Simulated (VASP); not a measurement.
Set up this calculation in VASP 6.6.1, as the native input.

```
Task                   : single point
Functional             : PBE
Dispersion             : D3(BJ)
Potentials or basis    : VASP PAW PBE potentials, release 64 (S)
Cutoff                 : 520 eV
k mesh                 : 8 × 8 × 1
Occupations            : gaussian, width 0.1 eV
Spin                   : no spin polarisation
Dipole correction      : yes
Further INCAR settings : ALGO = Normal; EDIFF = 1e-07; NBANDS = 13
```

The structure of S lies in POSCAR:

```
S
1.0
    2.3526667500      0.0000000000      0.0000000000
    0.0000000000      2.3526667500      0.0000000000
    0.0000000000      0.0000000000     18.0000000000
S
2
Direct
    0.5000000000      0.5000000000      0.4037500000
    0.0000000000      0.5000000000      0.5962500000
```

These files were run (other wordings do the same):

INCAR

```
  PREC = Accurate
  ENCUT = 520
  EDIFF = 1E-7
  ISMEAR = 0
  SIGMA = 0.1
  LREAL = False
  LASPH = True
  NELM = 100
  ALGO = Normal
  ISIF = 2
  LWAVE = False
  LCHARG = False
  LDIPOL = True
  IDIPOL = 3
  DIPOL = 0.5 0.5 0.500
  GGA = PE
  IVDW = 12
  NBANDS = 13
```

KPOINTS

```
Automatic mesh
0
Gamma
  8 8 1
```

Potentials or basis: VASP PAW PBE potentials, release 64 (S).

The run is started by

```sh
$ cat potpaw_PBE.64/S/POTCAR > POTCAR
$ mpirun -np 1 vasp_std > vasp.out
```

It gave:

```yaml
Largest_force: 0.021 eV/Å
Band_gap_on_the_k_mesh: zero (band 6 reaches 3.15 eV, above the bottom of band 7 at -1.95 eV)
Dispersion_energy_per_atom: -0.228 eV
```

Run time: 29 s on 1 thread of Intel(R) Xeon(R) Platinum 8375C CPU @ 2.90GHz (Ice Lake), with other jobs on the host, peak memory 0.21 GiB.
